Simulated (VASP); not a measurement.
# MgSe (I4/mmm) in VASP: a series of runs

MgSe is run at these levels: LDA; tasks: single point.

Program: VASP 6.6.1. These are calculated values, not measurements. Logs are shortened: lines on timing, memory, paths and dates and some standing lists are left out, and cuts for length are marked.

## (1) The cell of the first run

The structure is tetragonal, space group I4/mmm (No. 139). Conventional cell: a = 3.758 Å, b = 3.758 Å, c = 5.178 Å, α = 90.00°, β = 90.00°, γ = 90.00°. Within 3.4 Å of Mg (site symmetry 4/mmm) lie 6 Se at 2.59 to 2.66 Å. Within 3.4 Å of Se (site symmetry 4/mmm) lie 6 Mg at 2.59 to 2.66 Å.

## (2) Single point, LDA (strain -0.025 along x and y, -0.050 along z)

The input, INCAR:

```
  PREC = Accurate
  ENCUT = 600
  EDIFF = 1E-6
  ISMEAR = 0
  SIGMA = 0.05
  LREAL = F
  LASPH = T
  NELM = 120
  ALGO = Normal
  ISIF = 2
  LWAVE = F
  LCHARG = T
  GGA = CA
  LELF = T
  LVHAR = T
  NBANDS = 11
  GGA_COMPAT = F
```

The input, KPOINTS:

```
Automatic mesh
0
Gamma
  8 8 8
```

The input, POSCAR:

```
MgSe
1.0
    0.0000000000      2.6573625000      2.5892250000
    2.6573625000      0.0000000000      2.5892250000
    2.6573625000      2.6573625000      0.0000000000
Mg Se
1 1
Direct
    0.0000000000      0.0000000000      0.0000000000
    0.5000000000      0.5000000000      0.5000000000
```

Potentials or basis: VASP PAW LDA potentials, release 64 (Mg, Se).

Run with:

```
$ cat potpaw_LDA.64/Mg/POTCAR potpaw_LDA.64/Se/POTCAR > POTCAR
$ mpirun -np 1 vasp_std > vasp.out
```

OUTCAR:

```text
PREC = Accurate
   ENCUT = 600
   EDIFF = 1E-6
   ISMEAR = 0
   LREAL = F
   LASPH = T
   NELM = 120
   ISIF = 2
   GGA = CA

 ion  position               nearest neighbor table
   1  0.000  0.000  0.000-   2 2.59   2 2.59   2 2.66   2 2.66   2 2.66   2 2.66
   2  0.500  0.500  0.500-   1 2.59   1 2.59   1 2.66   1 2.66   1 2.66   1 2.66

  LATTYP: Found a body centered tetragonal cell.
 ALAT       =     3.7580780876
 C/A-ratio  =     1.3779516762

  Lattice vectors:

 A1 = (   0.0000000000,  -2.6573625000,  -2.5892250000)
 A2 = (   0.0000000000,   2.6573625000,  -2.5892250000)
 A3 = (   2.6573625000,   0.0000000000,   2.5892250000)

Analysis of symmetry for initial positions (statically):
=====================================================================
 Subroutine PRICEL returns:
 Original cell was already a primitive cell.

 Routine SETGRP: Setting up the symmetry group for a
 body centered tetragonal supercell.

 Subroutine GETGRP returns: Found 16 space group operations
 (whereof 16 operations were pure point group operations)
 out of a pool of 16 trial point group operations.

The static configuration has the point symmetry D_4h.

Analysis of symmetry for dynamics (positions and initial velocities):
=====================================================================
 Subroutine PRICEL returns:
 Original cell was already a primitive cell.

 Routine SETGRP: Setting up the symmetry group for a
 body centered tetragonal supercell.

 Subroutine GETGRP returns: Found 16 space group operations
 (whereof 16 operations were pure point group operations)
 out of a pool of 16 trial point group operations.

The dynamic configuration has the point symmetry D_4h.

 Subroutine INISYM returns: Found 16 space group operations
 (whereof 16 operations are pure point group operations),
 and found     1 'primitive' translations

----------------------------------------------------------------------------------------

                                     Primitive cell

  volume of cell :      36.5680

  direct lattice vectors                    reciprocal lattice vectors
     0.000000000  2.657362500  2.589225000    -0.188156490  0.188156490  0.193107976
     2.657362500  0.000000000  2.589225000     0.188156490 -0.188156490  0.193107976
     2.657362500  2.657362500  0.000000000     0.188156490  0.188156490 -0.193107976

  length of vectors
     3.710210446  3.710210446  3.758078088     0.328780200  0.328780200  0.328780200

  position of ions in fractional coordinates (direct lattice)
     0.000000000  0.000000000  0.000000000
     0.500000000  0.500000000  0.500000000

  ion indices of the primitive-cell ions
   primitive index   ion index
                 1           1
                 2           2

----------------------------------------------------------------------------------------

 KPOINTS: Automatic mesh

Automatic generation of k-mesh.
 Grid dimensions read from file:
 generate k-points for:    8    8    8

 Generating k-lattice:

  Cartesian coordinates                     Fractional coordinates (reciprocal lattice)
    -0.023519561  0.023519561  0.024138497     0.125000000 -0.000000000  0.000000000
     0.023519561 -0.023519561  0.024138497    -0.000000000  0.125000000  0.000000000
     0.023519561  0.023519561 -0.024138497     0.000000000  0.000000000  0.125000000

  Length of vectors
     0.041097525  0.041097525  0.041097525

  Shift w.r.t. Gamma in fractional coordinates (k-lattice)
     0.000000000  0.000000000  0.000000000

 Subroutine IBZKPT returns following result:
 ===========================================

 Found     59 irreducible k-points:

 Following reciprocal coordinates:
            Coordinates               Weight
  0.000000  0.000000  0.000000      1.000000
  0.125000  0.000000  0.000000      8.000000
  0.250000  0.000000  0.000000      8.000000
  0.375000  0.000000  0.000000      8.000000
  0.500000  0.000000  0.000000      4.000000
  0.125000  0.125000  0.000000      2.000000
[... 16 lines left out ...]
  0.250000  0.000000  0.125000     16.000000
  0.375000  0.000000  0.125000     16.000000
 [... further k-points ...]
   k-points           NKPTS =     59   k-points in BZ     NKDIM =     59   number of bands    NBANDS=     11
   number of dos      NEDOS =    301   number of ions     NIONS =      2
   total plane-waves  NPLWV =  27000
   dimension x,y,z NGX =    30 NGY =   30 NGZ =   30
   dimension x,y,z NGXF=    60 NGYF=   60 NGZF=   60
   ions per type =               1   1
   NGX,Y,Z   is equivalent  to a cutoff of  13.44, 13.44, 13.27 a.u.
   NGXF,Y,Z  is equivalent  to a cutoff of  26.88, 26.88, 26.54 a.u.
 SYSTEM =  unknown system
   PREC   = accura    normal or accurate (medium, high low for compatibility)
   ISTART =      0    job   : 0-new  1-cont  2-samecut
   ICHARG =      2    charge: 1-file 2-atom 10-const
   ISPIN  =      1    spin polarized calculation?
   LNONCOLLINEAR =      F non collinear calculations
   LSORBIT =      F    spin-orbit coupling
   LASPH  =      T    aspherical Exc in radial PAW
   ENCUT  =  600.0 eV  44.10 Ry    6.64 a.u.   7.41  7.41  7.51*2*pi/ulx,y,z
   NELM   =    120;   NELMIN=  2; NELMDL= -5     # of ELM steps
   EDIFF  = 0.1E-05   stopping-criterion for ELM
   LREAL  =      F    real-space projection
   EDIFFG = 0.1E-04   stopping-criterion for IOM
   NSW    =      0    number of steps for IOM
   IBRION =     -1    ionic relax: 0-MD 1-quasi-New 2-CG
   NFREE  =      0    steps in history (QN), initial steepest desc. (CG)
   ISIF   =      2    stress and relaxation
   ISYM   =      2    0-nonsym 1-usesym 2-fastsym
   POTIM  = 0.5000    time-step for ionic-motion
   TEBEG  =    0.0;   TEEND  =   0.0 temperature during run
   PSTRESS=    0.0 pullay stress
   NELECT =       8.0000    total number of electrons
   NUPDOWN=      -1.0000    fix difference up-down
   EMIN   =  10.00;   EMAX   =-10.00  energy-range for DOS
   EFERMI =   0.00;   METHOD = LEGACY
   ISMEAR =     0;   SIGMA  =   0.05  broadening in eV -4-tet -1-fermi 0-gaus
   EFERMI_NEDOS =   21; number of points for ismear=-14 and -15
   IALGO  =     38    algorithm
   IMIX   =      4    mixing-type and parameters
     AMIX     =   0.40;   BMIX     =  1.00
     AMIX_MAG =   1.60;   BMIX_MAG =  1.00
  volume/ion in A,a.u.               =      18.28       123.39
  Fermi-wavevector in a.u.,A,eV,Ry     =   0.986441  1.864103 13.239359  0.973065
  Thomas-Fermi vector in A             =   2.117822
   LORBIT       =      0    0 simple, 1 ext, 2 COOP (PROOUT), +10 PAW based schemes
   GGA     = CA    functional components
   LHFCALC =     F    Hartree Fock is set to
   AEXX    =    0.0000 exact exchange contribution
   IVDW    =     0    specifies the selected vdW correction
   LEPSILON=     F    determine dielectric tensor
   LRPA    =     F    only Hartree local field effects (RPA)
 non-spin polarized calculation
 Gauss-broadening in eV      SIGMA  =   0.05
  energy-cutoff  :      600.00
  volume of cell :       36.57
 maximum number of plane-waves:      1238
 NGX is ok and might be reduce to    30
   NGX = 15   NGY = 15   NGZ = 15

 number of electron       8.0000000 magnetization

 Free energy of the ion-electron system (eV)
  ---------------------------------------------------
  ext. energy  EPLUGINS =         0.00000000
  ---------------------------------------------------
  free energy    TOTEN  =        -8.55632618 eV

  energy without entropy =       -8.55632618  energy(sigma->0) =       -8.55632618

 E-fermi :   4.4041     XC(G=0): -10.1677

 val. band max:        4.1457474866   @ k =   0.0000   0.0000   0.0000
 cond. band min:       5.8274989194   @ k =   0.5000   0.5000   0.0000
 fundamental gap:      1.6817514328
 Fermi energy:         4.4041190431

 k-point     1 :       0.0000    0.0000    0.0000
  band No.  band energies     occupation
      1      -9.4820      2.00000
      2       4.0064      2.00000
      3       4.1457      2.00000
      4       4.1457      2.00000
      5       7.2335      0.00000
      6      11.3222      0.00000
      7      11.3222      0.00000
      8      11.5829      0.00000
      9      13.9956      0.00000
     10      14.4226      0.00000
     11      15.0964      0.00000

 k-point     2 :       0.1250    0.0000    0.0000
  band No.  band energies     occupation
      1      -9.3239      2.00000
      2       2.7736      2.00000
      3       3.9484      2.00000
      4       4.0014      2.00000
      5       8.1656      0.00000
      6      11.1711      0.00000
      7      11.5828      0.00000
      8      11.7906      0.00000
      9      13.0639      0.00000
     10      13.3576      0.00000
     11      15.2937      0.00000

 k-point     3 :       0.2500    0.0000    0.0000
  band No.  band energies     occupation
      1      -8.8937      2.00000
      2       0.7575      2.00000
      3       3.6962      2.00000
      4       3.7130      2.00000
      5       8.4101      0.00000
      6      11.0444      0.00000
      7      11.3803      0.00000
      8      12.3532      0.00000
      9      13.8034      0.00000
     10      13.8057      0.00000
     11      14.4509      0.00000
[... 267 lines left out ...]
 k-point    23 :       0.2500    0.0000    0.1250
  band No.  band energies     occupation
      1      -8.9415      2.00000
      2       1.3490      2.00000
      3       3.3024      2.00000
      4       3.4192      2.00000
      5       9.1111      0.00000
      6      10.3186      0.00000
      7      10.6628      0.00000
      8      12.4766      0.00000
      9      13.5784      0.00000
     10      14.7649      0.00000
     11      16.0006      0.00000

 k-point    24 :       0.3750    0.0000    0.1250
  band No.  band energies     occupation
      1      -8.4376      2.00000
      2      -0.2718      2.00000
      3       2.9334      2.00000
      4       3.1376      2.00000
      5       8.7382      0.00000
      6       9.9271      0.00000
      7      11.6253      0.00000
      8      12.1214      0.00000
      9      14.9681      0.00000
     10      15.9731      0.00000
     11      16.5842      0.00000

 [... further k-points ...]

------------------------ aborting loop because EDIFF is reached ----------------------------------------

  FORCE on cell =-STRESS in cart. coord.  units (eV):
  Direction    XX          YY          ZZ          XY          YZ          ZX
  --------------------------------------------------------------------------------------
  -------------------------------------------------------------------------------------
  Total        0.9274079      0.9274079      1.7962694      0.0000000      0.0000000      0.0000000
  in kB       40.6331031     40.6331031     78.7010759      0.0000000      0.0000000      0.0000000
  external PRESSURE =      53.3224274 kB  Pullay stress =       0.0000000 kB

 VOLUME and BASIS-vectors are now :
 -----------------------------------------------------------------------------
  energy-cutoff  :      600.00
  volume of cell :       36.57
      direct lattice vectors                 reciprocal lattice vectors
     0.000000000  2.657362500  2.589225000    -0.188156490  0.188156490  0.193107976
     2.657362500  0.000000000  2.589225000     0.188156490 -0.188156490  0.193107976
     2.657362500  2.657362500  0.000000000     0.188156490  0.188156490 -0.193107976

 POSITION                                       TOTAL-FORCE (eV/Angst)
 -----------------------------------------------------------------------------------
      0.00000      0.00000      0.00000         0.000000     -0.000000     -0.000000
      2.65736      2.65736      2.58922        -0.000000      0.000000      0.000000
 -----------------------------------------------------------------------------------
    total drift:                               -0.000000     -0.000000      0.000000

  FREE ENERGIE OF THE ION-ELECTRON SYSTEM (eV)
  ---------------------------------------------------
  free  energy   TOTEN  =        -8.5563261824 eV

  energy  without entropy=       -8.5563261824  energy(sigma->0) =       -8.55632618
```

Run time: 47 s. Hardware: 1 thread of Intel Xeon 8259CL, shared host; peak memory 0.17 GiB.

What came out:

| Item | Value |
| --- | --- |
| Free energy | -8.5563 eV |
| Pressure | 5.3 GPa |
| Band gap on the k mesh | 1.68 eV (least direct gap 3.09 eV) |

Levels at points of the mesh, in eV from the valence-band top:
```tsv
k point	band 1	band 2	band 3	band 4	band 5	band 6	band 7	band 8	band 9
(0.00, 0.00, 0.00)	-13.63	-0.14	0.00	0.00	3.09	7.18	7.18	7.44	9.85
(0.50, 0.00, 0.00)	-12.24	-5.63	-0.81	-0.71	3.78	5.92	6.24	9.12	12.04
(0.50, 0.50, 0.00)	-11.77	-4.89	-2.20	-2.20	1.68	3.45	12.73	12.81	12.81
(0.50, 0.00, 0.50)	-11.87	-4.94	-2.18	-1.94	1.82	3.56	12.48	12.54	12.92
```

Caveat: the cell differs from its parent crystal (strain -0.025 along x and y, -0.050 along z); the cell stands under pressure.

## (3) Single point, LDA (strain -0.025 along x and y, +0.025 along z)

The input, INCAR:

```
ALGO = Normal
EDIFF = 1E-6
ENCUT = 600
GGA_COMPAT = False
ISIF = 2
ISMEAR = 0
LASPH = True
LCHARG = True
LELF = True
LREAL = False
LVHAR = True
LWAVE = False
NBANDS = 11
NELM = 120
PREC = Accurate
SIGMA = 0.05
```

The input, KPOINTS:

```
k-points
0
Gamma
  8 8 8
```

The input, POSCAR:

```
MgSe
1.0
    0.0000000000      2.6573625000      2.7936375000
    2.6573625000      0.0000000000      2.7936375000
    2.6573625000      2.6573625000      0.0000000000
Mg Se
1 1
Direct
    0.0000000000      0.0000000000      0.0000000000
    0.5000000000      0.5000000000      0.5000000000
```

Potentials or basis: VASP PAW LDA potentials, release 64 (Mg, Se).

Run with:

```
$ cat potpaw_LDA.64/Mg/POTCAR potpaw_LDA.64/Se/POTCAR > POTCAR
$ mpirun -np 1 vasp_std > vasp.out
```

Run time: 44 s. Hardware: 1 thread of Intel Xeon 8259CL, shared host; peak memory 0.18 GiB.

Results (log left out):

- Free energy: -8.5813 eV
- Pressure: -0.4 GPa
- Band gap on the k mesh: 1.48 eV (least direct gap 2.43 eV)

Stress tensor (GPa, compression positive):
```
 1.08  0.00  0.00
 0.00  1.08  0.00
 0.00  0.00 -3.47
```

Levels at points of the mesh, in eV from the valence-band top:
```tsv
k point	band 1	band 2	band 3	band 4	band 5	band 6	band 7	band 8	band 9
(0.00, 0.00, 0.00)	-13.27	-0.23	-0.23	0.00	2.43	6.90	7.38	7.38	9.42
(0.50, 0.00, 0.00)	-12.08	-5.29	-0.85	-0.68	3.56	5.69	6.15	8.50	11.31
(0.50, 0.50, 0.00)	-11.87	-4.61	-1.85	-1.85	1.74	3.79	11.35	12.29	12.29
(0.50, 0.00, 0.50)	-11.68	-4.57	-2.31	-1.85	1.48	3.62	11.25	11.83	12.49
```

Caveat: the cell differs from its parent crystal (strain -0.025 along x and y, +0.025 along z). A k mesh can miss the band edges.
